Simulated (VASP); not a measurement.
# Li4SiN2 in VASP: a series of runs

Runs on Li4SiN2. Level: PBE. Tasks: single point.

All numbers are computed with VASP 6.6.1; they aren't measurements. Logs are shortened: lines on timing, memory, paths and dates and some standing lists are left out, and cuts for length are marked.

**1. The cell of the first run**

The typed cell holds 7 atoms: a = 5.388 Å, b = 5.388 Å, c = 4.797 Å, α = 90.00°, β = 90.00°, γ = 120.00°.

The cell was generated, and may not be a known phase.

**2. Single point, PBE**

File INCAR:

```
ALGO     = Normal         # electronic algorithm
EDIFF    = 1E-6           # SCF threshold, eV
ENCUT    = 750            # plane-wave cutoff, eV
GGA      = PE             # functional
GGA_COMPAT= F            
ISIF     = 2              # what is computed and relaxed
ISMEAR   = 0              # smearing method
LASPH    = T              # aspherical terms in the spheres
LCHARG   = F              # write CHGCAR
LREAL    = F              # projectors in reciprocal space
LWAVE    = F              # write WAVECAR
NBANDS   = 22             # bands
NELM     = 120            # most SCF steps
PREC     = Accurate       # precision mode
SIGMA    = 0.2            # smearing width, eV
```

File KPOINTS:

```
k-points
0
Gamma
  4 4 4
```

File POSCAR:

```
Li4SiN2
1.0
    5.3875627828      0.0000000000      0.0000000000
   -2.6937813914      4.6657662344      0.0000000000
    0.0000000000      0.0000000000      4.7973588742
Li Si N
4 1 2
Direct
    0.4941115205      0.5058884795      0.6096612210
    0.4941115205      0.9882230410      0.6096612210
    0.0117769590      0.5058884795      0.6096612210
    0.0000000000      0.0000000000      1.1095037844
    0.0000000000      0.0000000000      0.6095097080
    0.3333333333      0.6666666667      0.9902365037
    0.3333333333      0.6666666667      0.2293820211
```

Potentials or basis: VASP PAW PBE potentials, release 64 (Li_sv, Si, N).

Launch:

```console
cat potpaw_PBE.64/Li_sv/POTCAR potpaw_PBE.64/Si/POTCAR potpaw_PBE.64/N/POTCAR > POTCAR
mpirun -np 1 vasp_std > vasp.out
```

OUTCAR:

```text
EDIFF = 1E-6
   ENCUT = 750
   GGA = PE
   ISIF = 2
   ISMEAR = 0
   LASPH = T
   LREAL = F
   NELM = 120
   PREC = Accurate

 ion  position               nearest neighbor table
   1  0.494  0.506  0.610-   3 2.60   2 2.60   5 2.69   5 2.69
   2  0.494  0.988  0.610-   1 2.60   3 2.60   5 2.69   5 2.69
   3  0.012  0.506  0.610-   1 2.60   2 2.60   5 2.69   5 2.69
   4  0.000  0.000  0.110-   5 2.40   5 2.40
   5  0.000  0.000  0.610-   4 2.40   4 2.40   2 2.69   2 2.69   1 2.69   3 2.69   1 2.69   3 2.69

   6  0.333  0.667  0.990-   7 1.15
   7  0.333  0.667  0.229-   6 1.15

  LATTYP: Found a hexagonal cell.
 ALAT       =     5.3875627828
 C/A-ratio  =     0.8904506671

  Lattice vectors:

 A1 = (   5.3875627828,   0.0000000000,   0.0000000000)
 A2 = (  -2.6937813914,   4.6657662344,   0.0000000000)
 A3 = (   0.0000000000,   0.0000000000,   4.7973588742)

Analysis of symmetry for initial positions (statically):
=====================================================================
 Subroutine PRICEL returns:
 Original cell was already a primitive cell.

 Routine SETGRP: Setting up the symmetry group for a
 hexagonal supercell.

 Subroutine GETGRP returns: Found  6 space group operations
 (whereof  6 operations were pure point group operations)
 out of a pool of 24 trial point group operations.

The static configuration has the point symmetry C_3v.

Analysis of symmetry for dynamics (positions and initial velocities):
=====================================================================
 Subroutine PRICEL returns:
 Original cell was already a primitive cell.

 Routine SETGRP: Setting up the symmetry group for a
 hexagonal supercell.

 Subroutine GETGRP returns: Found  6 space group operations
 (whereof  6 operations were pure point group operations)
 out of a pool of 24 trial point group operations.

The dynamic configuration has the point symmetry C_3v.

 Subroutine INISYM returns: Found  6 space group operations
 (whereof  6 operations are pure point group operations),
 and found     1 'primitive' translations

----------------------------------------------------------------------------------------

                                     Primitive cell

  volume of cell :     120.5917

  direct lattice vectors                    reciprocal lattice vectors
     5.387562783  0.000000000  0.000000000     0.185612686  0.107163534  0.000000000
[... 88 lines left out ...]
   IBRION =     -1    ionic relax: 0-MD 1-quasi-New 2-CG
   NFREE  =      0    steps in history (QN), initial steepest desc. (CG)
   ISIF   =      2    stress and relaxation
   ISYM   =      2    0-nonsym 1-usesym 2-fastsym
   POTIM  = 0.5000    time-step for ionic-motion
   TEBEG  =    0.0;   TEEND  =   0.0 temperature during run
   PSTRESS=    0.0 pullay stress
   NELECT =      26.0000    total number of electrons
   NUPDOWN=      -1.0000    fix difference up-down
   EMIN   =  10.00;   EMAX   =-10.00  energy-range for DOS
   EFERMI =   0.00;   METHOD = LEGACY
   ISMEAR =     0;   SIGMA  =   0.20  broadening in eV -4-tet -1-fermi 0-gaus
   EFERMI_NEDOS =   21; number of points for ismear=-14 and -15
   IALGO  =     38    algorithm
   IMIX   =      4    mixing-type and parameters
     AMIX     =   0.40;   BMIX     =  1.00
     AMIX_MAG =   1.60;   BMIX_MAG =  1.00
  volume/ion in A,a.u.               =      17.23       116.26
  Fermi-wavevector in a.u.,A,eV,Ry     =   0.981658  1.855064 13.111281  0.963652
  Thomas-Fermi vector in A             =   2.112681
   LORBIT       =      0    0 simple, 1 ext, 2 COOP (PROOUT), +10 PAW based schemes
   GGA     = PE    functional components
   LHFCALC =     F    Hartree Fock is set to
   AEXX    =    0.0000 exact exchange contribution
   IVDW    =     0    specifies the selected vdW correction
   LEPSILON=     F    determine dielectric tensor
   LRPA    =     F    only Hartree local field effects (RPA)
 non-spin polarized calculation
 Gauss-broadening in eV      SIGMA  =   0.20
  energy-cutoff  :      750.00
  volume of cell :      120.59
 maximum number of plane-waves:      5650
   NGX = 25   NGY = 25   NGZ = 21

 number of electron      25.9999997 magnetization

 Free energy of the ion-electron system (eV)
  ---------------------------------------------------
  ext. energy  EPLUGINS =         0.00000000
  ---------------------------------------------------
  free energy    TOTEN  =       -29.64436054 eV

  energy without entropy =      -29.64333940  energy(sigma->0) =      -29.64384997

 E-fermi :   1.7338     XC(G=0):  -7.7149

 val. band max:        1.4661062240   @ k =   0.0000   0.0000   0.0000
 cond. band min:       2.0844605665   @ k =   0.2500   0.2500   0.0000
 fundamental gap:      0.6183543425
 Fermi energy:         1.7337581425

 k-point     1 :       0.0000    0.0000    0.0000
  band No.  band energies     occupation
      1     -44.7624      2.00000
      2     -44.7239      2.00000
      3     -44.7239      2.00000
      4     -43.9771      2.00000
      5     -22.0924      2.00000
      6      -9.0402      2.00000
[... 314 lines left out ...]
     21       8.2426      0.00000
     22       9.0466      0.00000

------------------------ aborting loop because EDIFF is reached ----------------------------------------

  FORCE on cell =-STRESS in cart. coord.  units (eV):
  Direction    XX          YY          ZZ          XY          YZ          ZX
  --------------------------------------------------------------------------------------
  -------------------------------------------------------------------------------------
  Total       -0.1170321     -0.1170321      1.0157902     -0.0000000      0.0000000      0.0000000
  in kB       -1.5548848     -1.5548848     13.4957519     -0.0000000      0.0000000      0.0000000
  external PRESSURE =       3.4619941 kB  Pullay stress =       0.0000000 kB

 VOLUME and BASIS-vectors are now :
 -----------------------------------------------------------------------------
  energy-cutoff  :      750.00
  volume of cell :      120.59
      direct lattice vectors                 reciprocal lattice vectors
     5.387562783  0.000000000  0.000000000     0.185612686  0.107163534  0.000000000
    -2.693781391  4.665766234  0.000000000     0.000000000  0.214327069  0.000000000
     0.000000000  0.000000000  4.797358874     0.000000000  0.000000000  0.208448029

 POSITION                                       TOTAL-FORCE (eV/Angst)
 -----------------------------------------------------------------------------------
      1.29930      2.36036      2.92476        -0.007865      0.004541      0.000042
      0.00000      4.61082      2.92476        -0.000000     -0.009082      0.000042
     -1.29930      2.36036      2.92476         0.007865      0.004541      0.000042
      0.00000      0.00000      0.52533        -0.000000     -0.000000      0.000263
      0.00000      0.00000      2.92404        -0.000000     -0.000000      0.001076
     -0.00000      3.11051      4.75052        -0.000000      0.000000     -0.902884
     -0.00000      3.11051      1.10043        -0.000000     -0.000000      0.901420
 -----------------------------------------------------------------------------------
    total drift:                                0.000002     -0.000001      0.000053

  FREE ENERGIE OF THE ION-ELECTRON SYSTEM (eV)
  ---------------------------------------------------
  free  energy   TOTEN  =       -29.6443605377 eV

  energy  without entropy=      -29.6433393952  energy(sigma->0) =      -29.64384997
```

Wall time 66 s (1 thread of Intel Xeon 8481C, shared host); peak memory 0.33 GiB.

Results:

```yaml
Free_energy: -29.6444 eV
Pressure: 0.3 GPa
Largest_force: 0.903 eV/Å
Band_gap_on_the_k_mesh: 0.62 eV (least direct gap 0.82 eV)
```

Forces in eV/Å, atoms in the order of the input:
```
Li  -0.008  0.005  0.000
Li   0.000 -0.009  0.000
Li   0.008  0.005  0.000
Li   0.000  0.000  0.000
Si   0.000  0.000  0.001
N    0.000  0.000 -0.903
N    0.000  0.000  0.901
```

Caveat: the standard files for N, O and F lose accuracy on very short bonds. A k mesh can miss the band edges.

**3. Single point, PBE**

This run uses another cell than the first one, of 16.48 Å³/atom.

File INCAR:

```
SYSTEM = Li4SiN2
  PREC = Accurate
  ENCUT = 750
  EDIFF = 1E-6
  ISMEAR = 0
  SIGMA = 0.2
  LREAL = .FALSE.
  LASPH = .TRUE.
  NELM = 120
  ALGO = Normal
  ISIF = 2
  LWAVE = .FALSE.
  LCHARG = .FALSE.
  GGA = PE
  NBANDS = 22
  GGA_COMPAT = .FALSE.
```

File KPOINTS:

```
Automatic mesh
0
G
  5 5 2
  0 0 0
```

File POSCAR:

```
Li4SiN2
1.0
    3.7204895795      0.0000000000      0.0000000000
   -1.8602447898      3.2220384904      0.0000000000
    0.0000000000      0.0000000000      9.6249307076
Li Si N
4 1 2
Direct
    0.6666666667      0.3333333333      0.2598747228
    0.6666666667      0.3333333333      0.7401252772
    0.0000000000      0.0000000000      0.0000000000
    0.6666666667      0.3333333333      0.5000000000
    0.3333333333      0.6666666667      0.5000000000
    0.0000000000      0.0000000000      0.4143586995
    0.0000000000      0.0000000000      0.5856413005
```

Potentials or basis: VASP PAW PBE potentials, release 64 (Li_sv, Si, N).

Launch:

```console
cat potpaw_PBE.64/Li_sv/POTCAR potpaw_PBE.64/Si/POTCAR potpaw_PBE.64/N/POTCAR > POTCAR
mpirun -np 1 vasp_std > vasp.out
```

OUTCAR:

```text
SYSTEM = Li4SiN2
   PREC = Accurate
   ENCUT = 750
   EDIFF = 1E-6
   ISMEAR = 0
   LREAL = .FALSE.
   LASPH = .TRUE.
   NELM = 120
   ISIF = 2
   GGA = PE

 ion  position               nearest neighbor table
   1  0.667  0.333  0.260-   4 2.31
   2  0.667  0.333  0.740-   4 2.31
   3  0.000  0.000  0.000-
   4  0.667  0.333  0.500-   5 2.15   5 2.15   5 2.15   1 2.31   2 2.31
   5  0.333  0.667  0.500-   4 2.15   4 2.15   4 2.15   7 2.30   6 2.30   7 2.30   6 2.30   7 2.30
                             6 2.30
   6  0.000  0.000  0.414-   7 1.65   5 2.30   5 2.30   5 2.30
   7  0.000  0.000  0.586-   6 1.65   5 2.30   5 2.30   5 2.30

  LATTYP: Found a hexagonal cell.
 ALAT       =     3.7204895795
 C/A-ratio  =     2.5870064952

  Lattice vectors:

 A1 = (   3.7204895795,   0.0000000000,   0.0000000000)
 A2 = (  -1.8602447898,   3.2220384904,   0.0000000000)
 A3 = (   0.0000000000,   0.0000000000,   9.6249307076)

Analysis of symmetry for initial positions (statically):
=====================================================================
[... 171 lines left out ...]
 cond. band min:       2.8136687203   @ k =   0.0000   0.0000   0.0000
 fundamental gap:      0.1844706686
 Fermi energy:         2.6319066297

 k-point     1 :       0.0000    0.0000    0.0000
  band No.  band energies     occupation
      1     -44.9779      2.00000
      2     -44.9737      2.00000
      3     -44.6764      2.00000
      4     -44.5929      2.00000
      5     -15.7570      2.00000
      6      -9.8364      2.00000
[... 239 lines left out ...]
     21       7.0837      0.00000
     22       7.6201      0.00000

------------------------ aborting loop because EDIFF is reached ----------------------------------------

  FORCE on cell =-STRESS in cart. coord.  units (eV):
  Direction    XX          YY          ZZ          XY          YZ          ZX
  --------------------------------------------------------------------------------------
  -------------------------------------------------------------------------------------
  Total       -0.1289695     -0.1289695      0.0157511      0.0000000      0.0000000     -0.0000000
  in kB       -1.7908907     -1.7908907      0.2187226      0.0000000      0.0000000     -0.0000000
  external PRESSURE =      -1.1210196 kB  Pullay stress =       0.0000000 kB

 VOLUME and BASIS-vectors are now :
 -----------------------------------------------------------------------------
  energy-cutoff  :      750.00
  volume of cell :      115.38
      direct lattice vectors                 reciprocal lattice vectors
     3.720489580  0.000000000  0.000000000     0.268781831  0.155181262  0.000000000
    -1.860244790  3.222038490  0.000000000     0.000000000  0.310362525  0.000000000
     0.000000000  0.000000000  9.624930708     0.000000000  0.000000000  0.103896852

 POSITION                                       TOTAL-FORCE (eV/Angst)
 -----------------------------------------------------------------------------------
      1.86024      1.07401      2.50128         0.000000     -0.000000      0.011075
      1.86024      1.07401      7.12365         0.000000     -0.000000     -0.011075
      0.00000      0.00000      0.00000        -0.000000      0.000000      0.000000
      1.86024      1.07401      4.81247        -0.000000      0.000000      0.000000
     -0.00000      2.14803      4.81247        -0.000000      0.000000      0.000000
      0.00000      0.00000      3.98817        -0.000000      0.000000      0.020749
      0.00000      0.00000      5.63676        -0.000000      0.000000     -0.020749
 -----------------------------------------------------------------------------------
    total drift:                               -0.000000      0.000000      0.000000

  FREE ENERGIE OF THE ION-ELECTRON SYSTEM (eV)
  ---------------------------------------------------
  free  energy   TOTEN  =       -25.6995566155 eV

  energy  without entropy=      -25.6792474609  energy(sigma->0) =      -25.68940204
```

It took 94 s on 1 thread of Intel Xeon 8481C, shared host; peak memory 0.33 GiB.

Results:

```yaml
Free_energy: -25.6996 eV
Pressure: -0.1 GPa
Largest_force: 0.021 eV/Å
Band_gap_on_the_k_mesh: zero (bands 13 and 14 overlap by 1.69 eV)
```

Forces on the atoms (eV/Å):
```
Li   0.000  0.000  0.011
Li   0.000  0.000 -0.011
Li   0.000  0.000  0.000
Li   0.000  0.000  0.000
Si   0.000  0.000  0.000
N    0.000  0.000  0.021
N    0.000  0.000 -0.021
```

Caveat: the k points lie up to 0.39 Å⁻¹ apart, too coarse for converged energies and pressures of a metal.

The gap in the log of VASP goes by the Fermi energy; the results here count the filled bands.